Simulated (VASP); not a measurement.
# GaP in VASP: further runs

Runs on GaP. Level: PBE. Tasks: single point.

Program: VASP 6.6.1. These are calculated values, not measurements. Logs are shortened: lines on timing, memory, paths and dates and some standing lists are left out, and cuts for length are marked.

## 1. The cell of the first run

It takes space group F-43m (No. 216, cubic). Conventional cell: a = 5.451 Å, b = 5.451 Å, c = 5.451 Å, α = 90.00°, β = 90.00°, γ = 90.00°. Ga (site symmetry -43m) has 4 P at 2.36 Å within 3.1 Å. Within 3.1 Å of P (site symmetry -43m) lie 4 Ga at 2.36 Å.

## 2. Single point, PBE

File INCAR:

```
  ALGO = Normal
  EDIFF = 1E-6
  ENCUT = 500
  GGA = PE
  GGA_COMPAT = F
  ISIF = 2
  ISMEAR = 0
  LASPH = T
  LCHARG = T
  LELF = T
  LREAL = F
  LVHAR = T
  LWAVE = F
  NBANDS = 16
  NELM = 120
  PREC = Accurate
  SIGMA = 0.01
```

File KPOINTS:

```
k-points
0
Gamma
  4 4 4
```

File POSCAR:

```
GaP
1.0
    0.0000000000      2.7253992887      2.7253992887
    2.7253992887      0.0000000000      2.7253992887
    2.7253992887      2.7253992887      0.0000000000
Ga P
1 1
Direct
    0.0000000000      0.0000000000      0.0000000000
    0.2500000000      0.2500000000      0.2500000000
```

Potentials or basis: VASP PAW PBE potentials, release 64 (Ga_d, P).

Run with:

```
$ cat potpaw_PBE.64/Ga_d/POTCAR potpaw_PBE.64/P/POTCAR > POTCAR
$ mpirun -np 1 vasp_std > vasp.out
```

OUTCAR:

```text
EDIFF = 1E-6
   ENCUT = 500
   GGA = PE
   ISIF = 2
   ISMEAR = 0
   LASPH = T
   LREAL = F
   NELM = 120
   PREC = Accurate

 ion  position               nearest neighbor table
   1  0.000  0.000  0.000-   2 2.36   2 2.36   2 2.36   2 2.36
   2  0.250  0.250  0.250-   1 2.36   1 2.36   1 2.36   1 2.36

  LATTYP: Found a face centered cubic cell.
 ALAT       =     5.4507985774

  Lattice vectors:

 A1 = (   0.0000000000,   2.7253992887,   2.7253992887)
 A2 = (   2.7253992887,   0.0000000000,   2.7253992887)
 A3 = (   2.7253992887,   2.7253992887,   0.0000000000)

Analysis of symmetry for initial positions (statically):
=====================================================================
 Subroutine PRICEL returns:
 Original cell was already a primitive cell.

 Routine SETGRP: Setting up the symmetry group for a
 face centered cubic supercell.

 Subroutine GETGRP returns: Found 24 space group operations
 (whereof 24 operations were pure point group operations)
 out of a pool of 48 trial point group operations.

The static configuration has the point symmetry T_d .

Analysis of symmetry for dynamics (positions and initial velocities):
=====================================================================
 Subroutine PRICEL returns:
 Original cell was already a primitive cell.

 Routine SETGRP: Setting up the symmetry group for a
 face centered cubic supercell.

 Subroutine GETGRP returns: Found 24 space group operations
 (whereof 24 operations were pure point group operations)
 out of a pool of 48 trial point group operations.

The dynamic configuration has the point symmetry T_d .

 Subroutine INISYM returns: Found 24 space group operations
 (whereof 24 operations are pure point group operations),
 and found     1 'primitive' translations

----------------------------------------------------------------------------------------

                                     Primitive cell

  volume of cell :      40.4874

  direct lattice vectors                    reciprocal lattice vectors
     0.000000000  2.725399289  2.725399289    -0.183459357  0.183459357  0.183459357
     2.725399289  0.000000000  2.725399289     0.183459357 -0.183459357  0.183459357
     2.725399289  2.725399289  0.000000000     0.183459357  0.183459357 -0.183459357

  length of vectors
     3.854296637  3.854296637  3.854296637     0.317760927  0.317760927  0.317760927

  position of ions in fractional coordinates (direct lattice)
     0.000000000  0.000000000  0.000000000
     0.250000000  0.250000000  0.250000000

  ion indices of the primitive-cell ions
   primitive index   ion index
                 1           1
                 2           2

----------------------------------------------------------------------------------------

 KPOINTS: k-points

Automatic generation of k-mesh.
 Grid dimensions read from file:
 generate k-points for:    4    4    4

 Generating k-lattice:

  Cartesian coordinates                     Fractional coordinates (reciprocal lattice)
    -0.045864839  0.045864839  0.045864839     0.250000000  0.000000000  0.000000000
     0.045864839 -0.045864839  0.045864839     0.000000000  0.250000000  0.000000000
     0.045864839  0.045864839 -0.045864839     0.000000000  0.000000000  0.250000000

  Length of vectors
     0.079440232  0.079440232  0.079440232

  Shift w.r.t. Gamma in fractional coordinates (k-lattice)
     0.000000000  0.000000000  0.000000000

 Subroutine IBZKPT returns following result:
 ===========================================

 Found      8 irreducible k-points:

 Following reciprocal coordinates:
            Coordinates               Weight
  0.000000  0.000000  0.000000      1.000000
  0.250000  0.000000  0.000000      8.000000
  0.500000  0.000000  0.000000      4.000000
  0.250000  0.250000  0.000000      6.000000
  0.500000  0.250000  0.000000     24.000000
 -0.250000  0.250000  0.000000     12.000000
  0.500000  0.500000  0.000000      3.000000
 -0.250000  0.500000  0.250000      6.000000
   k-points           NKPTS =      8   k-points in BZ     NKDIM =      8   number of bands    NBANDS=     16
   number of dos      NEDOS =    301   number of ions     NIONS =      2
   total plane-waves  NPLWV =  21952
   dimension x,y,z NGX =    28 NGY =   28 NGZ =   28
   dimension x,y,z NGXF=    56 NGYF=   56 NGZF=   56
   ions per type =               1   1
   NGX,Y,Z   is equivalent  to a cutoff of  12.08, 12.08, 12.08 a.u.
   NGXF,Y,Z  is equivalent  to a cutoff of  24.15, 24.15, 24.15 a.u.
 SYSTEM =  unknown system
   PREC   = accura    normal or accurate (medium, high low for compatibility)
   ISTART =      0    job   : 0-new  1-cont  2-samecut
   ICHARG =      2    charge: 1-file 2-atom 10-const
   ISPIN  =      1    spin polarized calculation?
   LNONCOLLINEAR =      F non collinear calculations
   LSORBIT =      F    spin-orbit coupling
   LASPH  =      T    aspherical Exc in radial PAW
   ENCUT  =  500.0 eV  36.75 Ry    6.06 a.u.   7.03  7.03  7.03*2*pi/ulx,y,z
   NELM   =    120;   NELMIN=  2; NELMDL= -5     # of ELM steps
   EDIFF  = 0.1E-05   stopping-criterion for ELM
   LREAL  =      F    real-space projection
   EDIFFG = 0.1E-04   stopping-criterion for IOM
   NSW    =      0    number of steps for IOM
   IBRION =     -1    ionic relax: 0-MD 1-quasi-New 2-CG
   NFREE  =      0    steps in history (QN), initial steepest desc. (CG)
   ISIF   =      2    stress and relaxation
   ISYM   =      2    0-nonsym 1-usesym 2-fastsym
   POTIM  = 0.5000    time-step for ionic-motion
   TEBEG  =    0.0;   TEEND  =   0.0 temperature during run
   PSTRESS=    0.0 pullay stress
   NELECT =      18.0000    total number of electrons
   NUPDOWN=      -1.0000    fix difference up-down
   EMIN   =  10.00;   EMAX   =-10.00  energy-range for DOS
   EFERMI =   0.00;   METHOD = LEGACY
   ISMEAR =     0;   SIGMA  =   0.01  broadening in eV -4-tet -1-fermi 0-gaus
   EFERMI_NEDOS =   21; number of points for ismear=-14 and -15
   IALGO  =     38    algorithm
   IMIX   =      4    mixing-type and parameters
     AMIX     =   0.40;   BMIX     =  1.00
     AMIX_MAG =   1.60;   BMIX_MAG =  1.00
  volume/ion in A,a.u.               =      20.24       136.61
  Fermi-wavevector in a.u.,A,eV,Ry     =   1.249469  2.361154 21.241049  1.561173
  Thomas-Fermi vector in A             =   2.383508
   LORBIT       =      0    0 simple, 1 ext, 2 COOP (PROOUT), +10 PAW based schemes
   GGA     = PE    functional components
   LHFCALC =     F    Hartree Fock is set to
   AEXX    =    0.0000 exact exchange contribution
   IVDW    =     0    specifies the selected vdW correction
   LEPSILON=     F    determine dielectric tensor
   LRPA    =     F    only Hartree local field effects (RPA)
 non-spin polarized calculation
 Gauss-broadening in eV      SIGMA  =   0.01
  energy-cutoff  :      500.00
  volume of cell :       40.49
 maximum number of plane-waves:      1056
   NGX = 13   NGY = 13   NGZ = 13

 number of electron      18.0000016 magnetization

 Free energy of the ion-electron system (eV)
  ---------------------------------------------------
  ext. energy  EPLUGINS =         0.00000000
  ---------------------------------------------------
  free energy    TOTEN  =        -8.97610012 eV

  energy without entropy =       -8.97610012  energy(sigma->0) =       -8.97610012

 E-fermi :   4.7469     XC(G=0):  -9.8100

 val. band max:        4.6971317536   @ k =   0.0000   0.0000   0.0000
 cond. band min:       6.3260832518   @ k =   0.5000   0.5000   0.0000
 fundamental gap:      1.6289514981
 Fermi energy:         4.7469432098

 k-point     1 :       0.0000    0.0000    0.0000
  band No.  band energies     occupation
      1      -9.9006      2.00000
      2      -9.9006      2.00000
      3      -9.9006      2.00000
      4      -9.8023      2.00000
      5      -9.8023      2.00000
      6      -7.8018      2.00000
      7       4.6971      2.00000
      8       4.6971      2.00000
      9       4.6971      2.00000
     10       6.5127      0.00000
     11       8.5558      0.00000
     12       8.5558      0.00000
     13       8.5558      0.00000
     14      13.4886      0.00000
     15      14.4600      0.00000
     16      14.4600      0.00000

 k-point     2 :       0.2500    0.0000    0.0000
  band No.  band energies     occupation
      1      -9.9432      2.00000
      2      -9.8860      2.00000
      3      -9.8860      2.00000
      4      -9.8010      2.00000
      5      -9.8010      2.00000
      6      -7.0256      2.00000
      7       0.8100      2.00000
      8       4.0306      2.00000
      9       4.0306      2.00000
     10       6.8345      0.00000
     11       9.4155      0.00000
     12       9.4155      0.00000
     13      11.0431      0.00000
     14      13.6543      0.00000
     15      13.6543      0.00000
     16      14.6055      0.00000

 k-point     3 :       0.5000    0.0000    0.0000
  band No.  band energies     occupation
      1      -9.9802      2.00000
      2      -9.8761      2.00000
      3      -9.8761      2.00000
      4      -9.7949      2.00000
      5      -9.7949      2.00000
      6      -5.7311      2.00000
      7      -1.9541      2.00000
      8       3.5736      2.00000
      9       3.5736      2.00000
     10       6.3508      0.00000
     11       9.3901      0.00000
     12       9.3901      0.00000
     13      12.9680      0.00000
     14      15.5873      0.00000
     15      16.3664      0.00000
     16      16.3664      0.00000

 k-point     4 :       0.2500    0.2500    0.0000
  band No.  band energies     occupation
      1      -9.9664      2.00000
      2      -9.8690      2.00000
      3      -9.8690      2.00000
      4      -9.8183      2.00000
      5      -9.7915      2.00000
      6      -6.7637      2.00000
      7       1.0141      2.00000
      8       3.0060      2.00000
      9       3.0060      2.00000
     10       6.8541      0.00000
     11       8.4027      0.00000
     12      11.4313      0.00000
     13      11.4313      0.00000
     14      12.4934      0.00000
     15      15.4121      0.00000
     16      17.3817      0.00000

 k-point     5 :       0.5000    0.2500    0.0000
  band No.  band energies     occupation
      1      -9.9915      2.00000
      2      -9.8621      2.00000
      3      -9.8542      2.00000
      4      -9.8169      2.00000
      5      -9.7897      2.00000
      6      -5.4079      2.00000
      7      -1.4498      2.00000
      8       1.4507      2.00000
      9       2.6564      2.00000
     10       7.1363      0.00000
     11       9.6125      0.00000
     12      11.2770      0.00000
     13      11.7462      0.00000
     14      15.5373      0.00000
     15      16.4613      0.00000
     16      17.8951      0.00000

 k-point     6 :      -0.2500    0.2500    0.0000
  band No.  band energies     occupation
      1      -9.9748      2.00000
      2      -9.8719      2.00000
      3      -9.8672      2.00000
      4      -9.8036      2.00000
      5      -9.8004      2.00000
      6      -5.9194      2.00000
      7      -0.7257      2.00000
      8       1.2895      2.00000
      9       3.4887      2.00000
     10       7.8442      0.00000
     11      10.3879      0.00000
     12      10.5223      0.00000
     13      10.9780      0.00000
     14      12.9969      0.00000
     15      15.7615      0.00000
     16      18.0141      0.00000

 k-point     7 :       0.5000    0.5000    0.0000
  band No.  band energies     occupation
      1     -10.0160      2.00000
      2      -9.8378      2.00000
      3      -9.8357      2.00000
      4      -9.8357      2.00000
      5      -9.7806      2.00000
      6      -4.8253      2.00000
      7      -2.0801      2.00000
      8       2.0036      2.00000
      9       2.0036      2.00000
     10       6.3261      0.00000
     11       6.4985      0.00000
     12      15.2751      0.00000
     13      15.2751      0.00000
     14      15.8989      0.00000
     15      17.0786      0.00000
     16      17.6847      0.00000

 k-point     8 :      -0.2500    0.5000    0.2500
  band No.  band energies     occupation
      1      -9.9966      2.00000
      2      -9.8625      2.00000
      3      -9.8412      2.00000
      4      -9.8173      2.00000
      5      -9.7935      2.00000
      6      -4.7326      2.00000
      7      -1.8745      2.00000
      8       1.1104      2.00000
      9       1.2622      2.00000
     10       9.3909      0.00000
     11       9.5485      0.00000
     12      10.7784      0.00000
     13      10.8390      0.00000
     14      16.2904      0.00000
     15      16.5806      0.00000
     16      18.4153      0.00000

------------------------ aborting loop because EDIFF is reached ----------------------------------------

  FORCE on cell =-STRESS in cart. coord.  units (eV):
  Direction    XX          YY          ZZ          XY          YZ          ZX
  --------------------------------------------------------------------------------------
  -------------------------------------------------------------------------------------
  Total        0.7133628      0.7133628      0.7133628     -0.0000000     -0.0000000     -0.0000000
  in kB       28.2293333     28.2293333     28.2293333     -0.0000000     -0.0000000     -0.0000000
  external PRESSURE =      28.2293333 kB  Pullay stress =       0.0000000 kB

 VOLUME and BASIS-vectors are now :
 -----------------------------------------------------------------------------
  energy-cutoff  :      500.00
  volume of cell :       40.49
      direct lattice vectors                 reciprocal lattice vectors
     0.000000000  2.725399289  2.725399289    -0.183459357  0.183459357  0.183459357
     2.725399289  0.000000000  2.725399289     0.183459357 -0.183459357  0.183459357
     2.725399289  2.725399289  0.000000000     0.183459357  0.183459357 -0.183459357

 POSITION                                       TOTAL-FORCE (eV/Angst)
 -----------------------------------------------------------------------------------
      0.00000      0.00000      0.00000        -0.000000      0.000000      0.000000
      1.36270      1.36270      1.36270         0.000000     -0.000000     -0.000000
 -----------------------------------------------------------------------------------
    total drift:                                0.000001      0.000001      0.000001

  FREE ENERGIE OF THE ION-ELECTRON SYSTEM (eV)
  ---------------------------------------------------
  free  energy   TOTEN  =        -8.9761001172 eV

  energy  without entropy=       -8.9761001172  energy(sigma->0) =       -8.97610012
```

Wall time 3.6 s (1 thread of Intel Xeon 6975P-C (Granite Rapids), shared host); peak memory 0.15 GiB.

What came out:

```yaml
Free_energy: -8.9761 eV
Pressure: 2.8 GPa
Band_gap_on_the_k_mesh: 1.63 eV, indirect (least direct gap 1.82 eV)
```

Caveat: the k points lie up to 0.50 Å⁻¹ apart. A k mesh can miss the band edges.

## 3. Single point, PBE (strain along [111] +5.0%)

File INCAR:

```
PREC = Accurate
ENCUT = 500
EDIFF = 1E-6
ISMEAR = 0
SIGMA = 0.01
LREAL = False
LASPH = True
NELM = 120
ALGO = Normal
ISIF = 2
LWAVE = False
LCHARG = True
GGA = PE
LELF = True
LVHAR = True
NBANDS = 16
GGA_COMPAT = False
```

File KPOINTS:

```
Automatic mesh
0
Gamma
  4 4 4
```

File POSCAR:

```
GaP
1.0
    0.0908466430      2.8162459316      2.8162459316
    2.8162459316      0.0908466430      2.8162459316
    2.8162459316      2.8162459316      0.0908466430
Ga P
1 1
Direct
    0.0015535349      0.0015535349      0.0015535349
    0.2484464651      0.2484464651      0.2484464651
```

Potentials or basis: VASP PAW PBE potentials, release 64 (Ga_d, P).

Run with:

```
$ cat potpaw_PBE.64/Ga_d/POTCAR potpaw_PBE.64/P/POTCAR > POTCAR
$ mpirun -np 1 vasp_std > vasp.out
```

It took 5.6 s on 1 thread of Intel Xeon 6975P-C (Granite Rapids), shared host; peak memory 0.16 GiB.

The run converged. Its results:

| Item | Value |
| --- | --- |
| Free energy | -8.9600 eV |
| Pressure | -1.0 GPa |
| Largest force | 0.005 eV/Å |
| Band gap on the k mesh | 1.20 eV, direct |

Forces on the atoms (eV/Å):
```
Ga   0.003  0.003  0.003
P   -0.003 -0.003 -0.003
```

Stress tensor (GPa, compression positive):
```
-0.97 -2.08 -2.08
-2.08 -0.97 -2.08
-2.08 -2.08 -0.97
```

Levels at points of the mesh, in eV from the valence-band top:
| k point | band 6 | band 7 | band 8 | band 9 | band 10 | band 11 | band 12 | band 13 |
| --- | --- | --- | --- | --- | --- | --- | --- | --- |
| (0.00, 0.00, 0.00) | -12.25 | -0.34 | 0.00 | 0.00 | 1.20 | 3.51 | 3.96 | 3.96 |
| (0.50, 0.00, 0.00) | -10.26 | -6.48 | -1.30 | -1.16 | 1.23 | 4.41 | 4.67 | 7.98 |
| (0.50, 0.50, 0.00) | -9.49 | -6.66 | -2.80 | -2.46 | 1.43 | 1.92 | 9.85 | 9.98 |
| (0.50, 0.50, 0.50) | -10.55 | -6.54 | -0.93 | -0.93 | 1.85 | 4.81 | 4.81 | 8.18 |

Caveat: the k points lie up to 0.50 Å⁻¹ apart; the cell differs from its parent crystal (strain along [111] +5.0%). A k mesh can miss the band edges.
